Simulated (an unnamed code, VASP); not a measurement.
Two plane-wave programs on LaH

```
La H
1.0
     0.00000    2.63581    2.63581
     2.63581    0.00000    2.63581
     2.63581    2.63581    0.00000
La H
1 1
Direct
  0.00000 0.00000 0.00000
  0.50000 0.50000 0.50000
```

Alike in both runs: task relaxation of cell and atoms; functional PBE; k mesh 14 × 14 × 14; occupations gaussian, width 0.1 eV; no spin polarisation.

```csv
,VASP,unnamed code
version,VASP 6.6.1,unnamed code
potentials or method,"VASP PAW PBE potentials, release 64 (La, H)","scalar-relativistic, plane waves, PAW"
plane-wave cutoff (eV),600,420
valence electrons in the cell,12,12
```

```tsv
	VASP	unnamed code	unnamed code less VASP
gap on the k mesh at the Fermi level, each at its own relaxed structure (eV)	none	none	-
relaxed volume (Å³/atom)	18.24	18.24	0.000
relaxed length of the cell vector where the two differ most in proportion (Å)	3.723	3.723	0.0000
```

A gap of «none» marks a metal or a gap that the smearing closes.

Neither program's run includes spin-orbit coupling.

Cost of the runs:

|  | VASP | unnamed code |
| --- | --- | --- |
| wall time | not given | 13 s |
| run on | 1 core | 1 thread |
| processor | Intel Xeon 6975P-C (Granite Rapids) | Arm Neoverse V1 |
| launch command | `mpirun -np 1 vasp_std > vasp.out` | `dft run input.yaml --threads 1 --pin off --max-ram 2560MiB --backend cpu --events-out ev --progress --plain --runs-dir out` |

Each run was timed once on a host shared with other jobs, which can slow it. The unnamed code's time covers its whole relaxation, of 4 steps. The unnamed code was a development build. These times show the scale of the cost.
